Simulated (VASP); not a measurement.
Input of a VASP 6.6.1 run:

INCAR

```
PREC     = Accurate       # precision mode
ENCUT    = 500            # plane-wave cutoff, eV
EDIFF    = 1E-8           # SCF threshold, eV
ISMEAR   = -1             # smearing method
SIGMA    = 0.05           # smearing width, eV
LREAL    = F              # projectors in reciprocal space
LASPH    = T              # aspherical terms in the spheres
NELM     = 120            # most SCF steps
ALGO     = Normal         # electronic algorithm
ISIF     = 3              # what is computed and relaxed
LWAVE    = F              # write WAVECAR
LCHARG   = T              # write CHGCAR
GGA      = PS             # functional
NBANDS   = 16             # bands
IBRION   = 6              # ionic algorithm
NFREE    = 2            
POTIM    = 0.015          # step
NSW      = 1              # ionic steps
GGA_COMPAT= F
```

The input KPOINTS:

```
Automatic mesh
0
Gamma
  10 10 6
```

File POSCAR:

```
Ir
1.0
    2.7513778946      0.0000000000      0.0000000000
   -1.3756889473      2.3827631521      0.0000000000
    0.0000000000      0.0000000000      4.4622900000
Ir
2
Direct
    0.3333333333      0.6666666667      0.2500000000
    0.6666666667      0.3333333333      0.7500000000
```

Potentials or basis: VASP PAW PBE potentials, release 64 (Ir).

Command:

```console
$ cat potpaw_PBE.64/Ir/POTCAR > POTCAR
$ mpirun -np 1 vasp_std > vasp.out
```

Q: What does it give for the Voigt bulk modulus?

A: 324 GPa.

Q: Predict the highest phonon frequency at Γ.

A: 167 cm⁻¹.

Elastic tensor in Voigt notation (GPa, in the Cartesian axes of the cell as first typed):
```
534 185 239   0   0   0
185 534 239   0   0   0
239 239 520   0   0   0
  0   0   0  80   0   0
  0   0   0   0  80   0
  0   0   0   0   0 174
```

Note on the elastic constants: the pressures along x, y and z are −12.7, −12.7 and −9.6 GPa, from the first "in kB" line of OUTCAR. VASP's IBRION = 6 tables leave the pressure out of the nine constants of the upper-left block (C11, C12, …, C33). This is a convention, and it matters only for a stressed cell: the moduli and the test of stability need the slopes of stress against strain, which include it. So each of those nine had the mean of the pressures along its two axes added, and the others, such as C44, are unchanged. For a stress that isn't hydrostatic this is approximate, and the constants may still be off by about 3.1 GPa. That makes C11 534 GPa in place of 546, and the Voigt bulk modulus 324 GPa in place of 335.

Caveat: the cell is under stress, which shifts elastic constants; the PAW data sets were made with another functional, which shifts forces and pressure a little.

Time and hardware: the PBEsol elastic-constant run behind this (2 atoms in its input) took 8.8 min on one MPI rank of Intel Xeon Platinum 8259CL (Skylake/Cascade Lake). The host was shared, so the time is rough.
